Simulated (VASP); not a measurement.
KI, 2 atoms in the cell. It takes space group Fm-3m (No. 225, cubic). The conventional cell has a = 6.848 Å, b = 6.848 Å, c = 6.848 Å, α = 90.00°, β = 90.00°, γ = 90.00°. K (site symmetry m-3m) has 6 I at 3.42 Å within 4.5 Å. I (site symmetry m-3m) has 6 K at 3.42 Å within 4.5 Å. 

| Quantity | Value |
| --- | --- |
| Program | VASP 6.6.1 |
| Task | single point |
| Functional | PBEsol |
| Potentials or basis | VASP PAW PBE potentials, release 64 (K_sv, I) |
| Cutoff | 520 eV |
| k mesh | 6 × 6 × 6 |
| Occupations | gaussian, width 0.01 eV |
| Spin | no spin polarisation |
| Dipole correction | no |
| Further INCAR settings | ALGO = Normal; EDIFF = 1e-06; NBANDS = 15 |

Potentials or basis: VASP PAW PBE potentials, release 64 (K_sv, I).

Run with:

```bash
$ cat potpaw_PBE.64/K_sv/POTCAR potpaw_PBE.64/I/POTCAR > POTCAR
$ mpirun -np 1 vasp_std > vasp.out
```

Hardware: 1 thread of AMD EPYC 7R13 Processor (Zen 3), on a shared host.

**Question.** How long does it take, and how much memory?

**Answer.** It took 16 s on 1 thread of AMD EPYC 7R13 Processor (Zen 3), with other jobs on the host, peak memory 0.18 GiB. Counts: scf iterations 12, k points 16.
